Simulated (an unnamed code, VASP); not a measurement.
Two plane-wave programs on CaF2

INCAR

```
SYSTEM = CaF2
ALGO     = Normal         ! electronic algorithm
EDIFF    = 1E-6           ! SCF threshold, eV
ENCUT    = 600            ! plane-wave cutoff, eV
GGA      = PE             ! functional
GGA_COMPAT= .False.      
ISIF     = 2              ! what is computed and relaxed
ISMEAR   = 0              ! smearing method
LASPH    = .True.         ! aspherical terms in the spheres
LCHARG   = .False.        ! write CHGCAR
LREAL    = .False.        ! projectors in reciprocal space
LWAVE    = .False.        ! write WAVECAR
NBANDS   = 46             ! bands
NELM     = 120            ! most SCF steps
PREC     = Accurate       ! precision mode
SIGMA    = 0.02           ! smearing width, eV
```

Contents of KPOINTS:

```
k-points
0
Gamma
  9 9 4
  0 0 0
```

POSCAR

```
CaF2
1.0
    3.8676348418     -0.0000000290      0.0000000000
   -1.9338173958      3.3494700401      0.0000000000
    0.0000000000      0.0000000000      9.6193917764
F Ca
6 3
Direct
    0.0000000000      0.0000000000     -0.0005295931
    0.3333333333      0.6666666667      0.1671962597
    0.6666666667      0.3333333333      0.3328037403
    0.0000000000      0.0000000000      0.5005295931
    0.3333333333      0.6666666667      0.6661370736
    0.6666666667      0.3333333333      0.8338629264
    0.6666666667      0.3333333333      0.0833333333
    0.3333333333      0.6666666667      0.4166666667
    0.0000000000      0.0000000000      0.7500000000
```

Input for the unnamed code:

```yaml
crystal:
  lattice:
    - [3.8676348418, -2.9e-08, 0.0]
    - [-1.9338173958, 3.3494700401, 0.0]
    - [0.0, 0.0, 9.6193917764]
  atoms:
    - { symbol: F, position: [0.0, 0.0, -0.0005295931] }
    - { symbol: Ca, position: [0.6666666667, 0.3333333333, 0.0833333333] }
    - { symbol: F, position: [0.3333333333, 0.6666666667, 0.1671962597] }
    - { symbol: F, position: [0.6666666667, 0.3333333333, 0.3328037403] }
    - { symbol: Ca, position: [0.3333333333, 0.6666666667, 0.4166666667] }
    - { symbol: F, position: [0.0, 0.0, 0.5005295931] }
    - { symbol: F, position: [0.3333333333, 0.6666666667, 0.6661370736] }
    - { symbol: Ca, position: [0.0, 0.0, 0.75] }
    - { symbol: F, position: [0.6666666667, 0.3333333333, 0.8338629264] }
basis:
  ecutwfc: 420
kpoints:
  mp_grid: { grid: [9, 9, 4] }
  band_path:
    path:
      - [[0.0, 0.0, 0.0], [0.0, 0.0, 1.5], [0.50500922, -0.25250461, 1.5]]
      - [[0.74749539, -0.49499078, 0.5], [0.5, 0.0, 0.5], [0.0, 0.0, 0.0], [0.74749539, -0.37374769, 0.0]]
      - [[0.62625231, -0.37374769, 1.0], [0.5, -0.5, 1.0], [0.0, 0.0, 0.0]]
    npoints: 10
hamiltonian:
  xc: pbe
  pseudopotentials: { kind: paw, paw: { folder: soft_1 } }
scf:
  occupations: { method: gaussian, width: 0.02 }
  n_extra_bands: 10
output:
  forces: true
  stress: true
  eigenvalues: true
```

Alike in both runs: task single point; functional PBE; k mesh 9 × 9 × 4; occupations gaussian, width 0.02 eV; no spin polarisation.

|  | VASP | unnamed code |
| --- | --- | --- |
| version | VASP 6.6.1 | unnamed code |
| potentials or method | VASP PAW PBE potentials, release 64 (F, Ca_sv) | scalar-relativistic, plane waves, PAW |
| plane-wave cutoff (eV) | 600 | 420 |
| valence electrons in the cell | 72 | 72 |

The unnamed code gave:

* gap on the k mesh at the Fermi level (eV): 7.20
* least direct gap on the mesh (eV): 7.42
* pressure (GPa): 0.6

Problem. Estimate VASP's values.

Solution. gap on the k mesh at the Fermi level (eV): 7.18; least direct gap on the mesh (eV): 7.41; pressure (GPa): 0.7.

The functional is the same, so the differences come from potentials, cutoffs and numerics.

Cost of the runs:

|  | unnamed code | VASP |
| --- | --- | --- |
| wall time | 12 s | not given |
| run on | 2 threads | 1 core |
| processor | AMD EPYC 7R13 (Zen 3) | virtual AMD Turin |
| launch command | `dft run input.yaml --threads 2 --pin off --max-ram 32768MiB --backend cpu --events-out ev --progress --plain --runs-dir out` | `mpirun -np 1 vasp_std > vasp.out` |

Each run was timed once on a host shared with other jobs, which can slow it. A time includes anything else that the run computed. The unnamed code was a development build. These times show the scale of the cost.
